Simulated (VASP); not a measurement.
A run of VASP 6.6.1 is set up as follows.

INCAR

```
SYSTEM = CsSnI3
  ALGO = Normal
  EDIFF = 1E-7
  ENCUT = 520
  GGA = PS
  ISIF = 2
  ISMEAR = 0
  LASPH = .TRUE.
  LCHARG = .FALSE.
  LREAL = .FALSE.
  LWAVE = .FALSE.
  NBANDS = 30
  NELM = 100
  PREC = Accurate
  SIGMA = 0.01
```

File KPOINTS:

```
k-points
0
G
  6 6 6
  0 0 0
```

File POSCAR:

```
CsSnI3
1.0
    6.0088513463      0.0000000000      0.0000000000
    0.0000000000      6.0088513463      0.0000000000
    0.0000000000      0.0000000000      6.0088513463
Cs Sn I
1 1 3
Direct
    0.0000000000      0.0000000000      0.0000000000
    0.5000000000      0.5000000000      0.5000000000
    0.0000000000      0.5000000000      0.5000000000
    0.5000000000      0.0000000000      0.5000000000
    0.5000000000      0.5000000000      0.0000000000
```

Potentials or basis: VASP PAW PBE potentials, release 64 (Cs_sv, Sn_d, I).

Launch:

```bash
$ cat potpaw_PBE.64/Cs_sv/POTCAR potpaw_PBE.64/Sn_d/POTCAR potpaw_PBE.64/I/POTCAR > POTCAR
$ mpirun -np 1 vasp_std > vasp.out
```

(1) What does it give for the pressure?

(2) Predict the band gap on the k mesh.

Answers

(1) 1.3 GPa.

(2) zero (filled and empty bands touch).

Caveat: semilocal functionals underestimate gaps, and a narrow one can read as zero; the PAW data sets were made with another functional, which shifts forces and pressure a little; spin-orbit coupling is left out, which moves the levels of the heavy elements.

Timing: the PBEsol single point behind this (5 atoms in its input) needed 66 s of wall time on one MPI rank of Intel Xeon 6975P-C (Granite Rapids). The host was shared with other jobs, which can slow a run.
